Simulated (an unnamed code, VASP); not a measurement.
# One calculation of Al4N5, two programs

INCAR

```
SYSTEM = Al4N5
PREC = Accurate
ENCUT = 520
EDIFF = 1E-6
ISMEAR = 0
SIGMA = 0.05
LREAL = Auto
LASPH = .True.
NELM = 60
ALGO = Normal
ISIF = 2
LWAVE = .False.
LCHARG = .True.
LDIPOL = .True.
IDIPOL = 3
DIPOL = 0.5 0.5 0.289
GGA = PE
IVDW = 12
LELF = .True.
LVHAR = .True.
LVACPOTAV = .True.
NBANDS = 52
```

The input KPOINTS:

```
regular mesh
0
Gamma
  5 6 1
  0 0 0
```

POSCAR

```
Al4N5
1.0
    6.2178777932      0.0000000000      0.0000000000
    0.0000000000      4.9778062151      0.0000000000
    0.0000000000      0.0000000000     22.0612415661
Al N
8 10
Direct
    0.0000000000      0.9984444684      0.1813134582
    0.5000000000      0.9984444684      0.1813134582
    0.2500000000      0.4984444684      0.2219944576
    0.7500000000      0.4984444684      0.2219944576
    0.2500000000      0.9927115344      0.3083994001
    0.7500000000      0.9927115344      0.3083994001
    0.0000000000      0.4640676885      0.3340308200
    0.5000000000      0.4640676885      0.3340308200
    0.0000000000      0.6165555316      0.1813134582
    0.5000000000      0.6165555316      0.1813134582
    0.2500000000      0.1165555316      0.2219944576
    0.7500000000      0.1165555316      0.2219944576
    0.2500000000      0.6144481599      0.3071137031
    0.7500000000      0.6144481599      0.3071137031
    0.0000000000      0.1109285761      0.3427387141
    0.5000000000      0.1109285761      0.3427387141
    0.0000000000      0.8609285761      0.4741909713
    0.0000000000      0.8609285761      0.5240521723
```

Input for the unnamed code:

```yaml
crystal:
  lattice:
    - [6.2178777932, 0.0, 0.0]
    - [0.0, 4.9778062151, 0.0]
    - [0.0, 0.0, 22.0612415661]
  atoms:
    - { symbol: Al, position: [0.0, 0.9984444684, 0.1813134582] }
    - { symbol: Al, position: [0.5, 0.9984444684, 0.1813134582] }
    - { symbol: "N", position: [0.0, 0.6165555316, 0.1813134582] }
    - { symbol: "N", position: [0.5, 0.6165555316, 0.1813134582] }
    - { symbol: Al, position: [0.25, 0.4984444684, 0.2219944576] }
    - { symbol: Al, position: [0.75, 0.4984444684, 0.2219944576] }
    - { symbol: "N", position: [0.25, 0.1165555316, 0.2219944576] }
    - { symbol: "N", position: [0.75, 0.1165555316, 0.2219944576] }
    - { symbol: Al, position: [0.25, 0.9927115344, 0.3083994001] }
    - { symbol: Al, position: [0.75, 0.9927115344, 0.3083994001] }
    - { symbol: "N", position: [0.25, 0.6144481599, 0.3071137031] }
    - { symbol: "N", position: [0.75, 0.6144481599, 0.3071137031] }
    - { symbol: Al, position: [0.0, 0.4640676885, 0.33403082] }
    - { symbol: Al, position: [0.5, 0.4640676885, 0.33403082] }
    - { symbol: "N", position: [0.0, 0.1109285761, 0.3427387141] }
    - { symbol: "N", position: [0.5, 0.1109285761, 0.3427387141] }
    - { symbol: "N", position: [0.0, 0.8609285761, 0.4741909713] }
    - { symbol: "N", position: [0.0, 0.8609285761, 0.5240521723] }
basis:
  ecutwfc: 420
kpoints:
  mp_grid: { grid: [5, 6, 1] }
hamiltonian:
  xc: pbe
  pseudopotentials: { kind: paw, paw: { folder: soft_1 } }
  dispersion: d3bj
scf:
  occupations: { method: gaussian, width: 0.05 }
output:
  forces: true
  eigenvalues: true
efield:
  axis: 3
  dipole_correction: true
  ramp_width: 0.04
```

Alike in both runs: task single point; functional PBE; dispersion D3(BJ); k mesh 5 × 6 × 1; occupations gaussian, width 0.05 eV; no spin polarisation.

```csv
,VASP,unnamed code
version,VASP 6.6.1,unnamed code
potentials or method,"VASP PAW PBE potentials, release 64 (Al, N)","scalar-relativistic, plane waves, PAW"
plane-wave cutoff (eV),520,420
valence electrons in the cell,74,74
```

The unnamed code gave:

```
gap on the k mesh at the Fermi level (eV) : 1.45
least direct gap on the mesh (eV)         : 1.46
rms of the force components (eV/Å)        : 0.711
```

Q: Which values does VASP return?

A: gap on the k mesh at the Fermi level (eV): 1.45; least direct gap on the mesh (eV): 1.46; rms of the force components (eV/Å): 0.820.

Noted on VASP's run: the standard files for N, O and F lose accuracy on very short bonds.

Time and hardware:

|  | unnamed code | VASP |
| --- | --- | --- |
| wall time | 135 s | not given |
| run on | 1 thread | 1 core |
| processor | Arm Neoverse N1 | Intel Xeon 6975P-C (Granite Rapids) |
| launch command | `dft run input.yaml --threads 1 --pin off --max-ram 3072MiB --backend cpu --events-out ev --progress --plain --runs-dir out` | `mpirun -np 1 vasp_std > vasp.out` |

Each run was timed once on a host shared with other jobs, which can slow it. A run may also have computed things that aren't shown. The unnamed code was a development build.
